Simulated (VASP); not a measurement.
Wanted: the native input for a VASP 6.6.1 run.

```
Task                   : single point
Functional             : LDA
Potentials or basis    : VASP PAW LDA potentials, release 64 (Ac, Cu, O)
Cutoff                 : 520 eV
k mesh                 : 5 × 5 × 5
Occupations            : gaussian, width 0.05 eV
Spin                   : collinear spin
Starting moments       : [0.0, 2.0, 0.0, 0.0, 0.0] μB
Dipole correction      : no
Further INCAR settings : ALGO = Normal; EDIFF = 1e-07; NBANDS = 32
```

The structure of AcCuO3 lies in POSCAR:

```
AcCuO3
1.0
    3.8505772130      0.0000000000      0.0000000000
    0.0000000000      3.8505772130      0.0000000000
    0.0000000000      0.0000000000      3.8505772130
Ac Cu O
1 1 3
Direct
    0.0000000000      0.0000000000      0.0000000000
    0.5000000000      0.5000000000      0.5000000000
    0.5000000000      0.5000000000      0.0000000000
    0.5000000000      0.0000000000      0.5000000000
    0.0000000000      0.5000000000      0.5000000000
```

These files were run (other wordings do the same):

INCAR

```
PREC = Accurate ; ENCUT = 520
EDIFF = 1E-7 ; ISMEAR = 0
SIGMA = 0.05 ; LREAL = F
LASPH = T ; NELM = 150
ALGO = Normal ; ISIF = 2
LWAVE = F ; LCHARG = F
ISPIN = 2 ; MAGMOM = 0 2 0 0 0
LORBIT = 11 ; LMAXMIX = 6
GGA = CA ; NBANDS = 32
```

KPOINTS

```
Automatic mesh
0
Gamma
  5 5 5
```

Potentials or basis: VASP PAW LDA potentials, release 64 (Ac, Cu, O).

Command:

```console
$ cat potpaw_LDA.64/Ac/POTCAR potpaw_LDA.64/Cu/POTCAR potpaw_LDA.64/O/POTCAR > POTCAR
$ mpirun -np 1 vasp_std > vasp.out
```

Results of the run:

- Pressure: 0.9 GPa
- Net moment: 0.40 μB per cell
- Site moments: Ac -0.00; Cu +0.18; O +0.07 μB
- Valence electrons inside the program's atomic spheres: Ac 8.33; Cu 10.07; O 4.97

Caveat: a moment this small can come from the mesh or the smearing.

It took 71 s on 1 thread of AMD EPYC 7R43 64-Core Processor (Zen 3) (shared host), peak memory 0.15 GiB.
